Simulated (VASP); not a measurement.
## HfGa15O24 (a cell with a defect): relaxation of the atoms with PBE

The system is HfGa15O24 (a cell with a defect).

```xyz
40
Lattice="2.5290 1.4601 4.5413 -5.0580 2.9202 9.0826 0.0000 -5.8404 9.0826" Properties=species:S:1:pos:R:3 pbc="T T T"
Hf    0.0000    0.0000   11.6599
Ga    0.0000    0.0000    8.7760
Ga    0.0000    0.0000    1.9640
Ga    0.0000    0.0000    4.8480
Ga    0.0000   -2.9202   16.2012
Ga    0.0000   -2.9202   13.3173
Ga    0.0000   -2.9202    6.5053
Ga    0.0000   -2.9202    9.3893
Ga   -2.5290    1.4601   16.2012
Ga   -2.5290    1.4601   13.3173
Ga   -2.5290    1.4601    6.5053
Ga   -2.5290    1.4601    9.3893
Ga   -2.5290   -1.4601   20.7425
Ga   -2.5290   -1.4601   17.8586
Ga   -2.5290   -1.4601   11.0466
Ga   -2.5290   -1.4601   13.9306
O     0.7665    1.5925    5.6766
O     0.9959   -1.4601    5.6766
O    -1.7624   -0.1324    5.6766
O    -0.7665   -1.5925    7.9473
O     1.7624    0.1324    7.9473
O    -0.9959    1.4601    7.9473
O     0.7665   -1.3277   10.2179
O     0.9959   -4.3803   10.2179
O    -1.7624   -3.0526   10.2179
O    -0.7665   -4.5127   12.4886
O     1.7624   -2.7878   12.4886
O    -0.9959   -1.4601   12.4886
O    -1.7624    3.0526   10.2179
O    -1.5331    0.0000   10.2179
O    -4.2914    1.3277   10.2179
O    -3.2955   -0.1324   12.4886
O    -0.7665    1.5925   12.4886
O    -3.5249    2.9202   12.4886
O    -1.7624    0.1324   14.7593
O    -1.5331   -2.9202   14.7593
O    -4.2914   -1.5925   14.7593
O    -3.2955   -3.0526   17.0299
O    -0.7665   -1.3277   17.0299
O    -3.5249    0.0000   17.0299
```

```json
{"Program": "VASP 6.6.1", "Task": "relaxation of the atoms", "Functional": "PBE", "Potentials or basis": "VASP PAW PBE potentials, release 64 (Hf_pv, Ga_d, O)", "Cutoff": "520 eV", "k mesh": "1 × 1 × 1, shifted", "Occupations": "gaussian, width 0.01 eV", "Spin": "no spin polarisation", "Dipole correction": "no", "Charge": "1", "Further INCAR settings": "LREAL = Auto; ALGO = Normal; EDIFF = 1e-07; IBRION = 2; EDIFFG = -0.03; NSW = 100; NELECT = 348.0"}
```

| Quantity | Value |
| --- | --- |
| Energy gained by relaxing | 12.3 meV/atom |
| Ionic steps | 14 |
| Largest force after relaxing | 0.022 eV/Å |

Forces in eV/Å, atoms in the order of the input:
```
Hf   0.009  0.008  0.012
Ga  -0.006 -0.005 -0.011
Ga  -0.002  0.004  0.014
Ga   0.011  0.015  0.003
Ga  -0.001  0.002 -0.005
Ga   0.010 -0.003  0.009
Ga   0.001  0.010 -0.004
Ga   0.011 -0.008 -0.001
Ga  -0.008 -0.003 -0.005
Ga   0.000  0.004  0.003
Ga   0.000 -0.004 -0.008
Ga  -0.022  0.002  0.001
Ga   0.002  0.003 -0.005
Ga  -0.004 -0.004 -0.009
Ga  -0.005 -0.011  0.003
Ga   0.004 -0.013  0.003
O    0.006  0.002  0.004
O   -0.002  0.000  0.001
O   -0.002  0.009  0.002
O   -0.006  0.002  0.007
O   -0.009  0.007  0.013
O   -0.003 -0.005  0.000
O    0.002  0.003 -0.002
O    0.008  0.007  0.010
O    0.000  0.000 -0.004
O    0.000  0.003  0.007
O    0.002 -0.008 -0.010
O   -0.003  0.007 -0.003
O   -0.013  0.000  0.000
O    0.010  0.000 -0.002
O    0.003 -0.008 -0.004
O   -0.006 -0.001 -0.016
O    0.006 -0.012  0.002
O    0.001 -0.004  0.007
O    0.001 -0.001 -0.005
O   -0.003  0.002 -0.011
O    0.007 -0.009 -0.003
O   -0.013  0.008  0.005
O   -0.001 -0.005 -0.008
O    0.017  0.007  0.011
```

Step by step:
```csv
step,energy change (eV),largest force (eV/Å),pressure (GPa)
1,0.0000,1.6085,0.58
2,-0.3672,0.7236,-0.14
3,-0.4022,0.4438,-0.05
4,-0.4635,0.2197,-0.23
5,-0.4651,0.2180,-0.25
6,-0.4806,0.1625,-0.22
7,-0.4806,0.1601,-0.22
8,-0.4864,0.0846,-0.22
9,-0.4869,0.1563,-0.22
10,-0.4902,0.0936,-0.22
11,-0.4902,0.0928,-0.22
12,-0.4917,0.0368,-0.21
13,-0.4917,0.0425,-0.21
14,-0.4923,0.0220,-0.21
```

Final structure:
```
CELL_PARAMETERS angstrom
2.52898 1.46010 4.54131
-5.05795 2.92021 9.08262
0.00000 -5.84042 9.08262
ATOMIC_POSITIONS crystal
Hf 0.85367 0.42941 0.42906
Ga 0.65207 0.31891 0.31492
Ga 0.14520 0.07155 0.07118
Ga 0.35732 0.17707 0.17651
Ga 0.86010 0.42731 0.92804
Ga 0.64581 0.31833 0.82871
Ga 0.15092 0.06188 0.57672
Ga 0.36008 0.17477 0.67946
Ga 0.85969 0.92813 0.42759
Ga 0.63819 0.82925 0.32183
Ga 0.15102 0.57620 0.06219
Ga 0.35459 0.68164 0.17550
Ga 0.85364 0.92894 0.92904
Ga 0.64229 0.82182 0.82248
Ga 0.12334 0.57636 0.57578
Ga 0.34996 0.67798 0.67977
O 0.74954 0.22418 0.02716
O 0.44583 0.02891 0.37450
O 0.05286 0.37754 0.21863
O 0.26580 0.27407 0.47199
O 0.95108 0.12387 0.27587
O 0.54928 0.47471 0.12489
O 0.75761 0.21838 0.52681
O 0.44811 0.02531 0.87545
O 0.05806 0.37386 0.72194
O 0.25006 0.27501 0.97441
O 0.94942 0.12533 0.77474
O 0.54636 0.47185 0.63372
O 0.75013 0.72313 0.02696
O 0.43591 0.52790 0.37685
O 0.05289 0.87627 0.22425
O 0.25087 0.77441 0.47459
O 0.94417 0.63339 0.27302
O 0.55312 0.97485 0.12452
O 0.74150 0.72562 0.52660
O 0.45272 0.52590 0.87292
O 0.04999 0.87227 0.72646
O 0.24979 0.77662 0.97295
O 0.94452 0.62501 0.77680
O 0.55250 0.97205 0.62519
```

Levels at points of the mesh, in eV from the Fermi level:
| k point | band 172 | band 173 | band 174 | band 175 | band 176 | band 177 |
| --- | --- | --- | --- | --- | --- | --- |
| (0.25, 0.25, 0.25) | -0.31 | -0.26 | -0.14 | 3.61 | 5.32 | 5.47 |

Run time: 9.1 min on 4 MPI ranks on AMD EPYC 7R13 Processor (Zen 3), on a shared host, peak memory 0.25 GiB a rank.

Caveat: the k points lie up to 1.17 Å⁻¹ apart, too coarse for converged energies, forces and pressures; the cell carries a net charge on a neutralising background, which shifts energy and pressure; the cell is charged against a uniform background, so pressure and absolute levels hang on convention; spin-orbit coupling is left out, which moves the levels of the heavy elements.
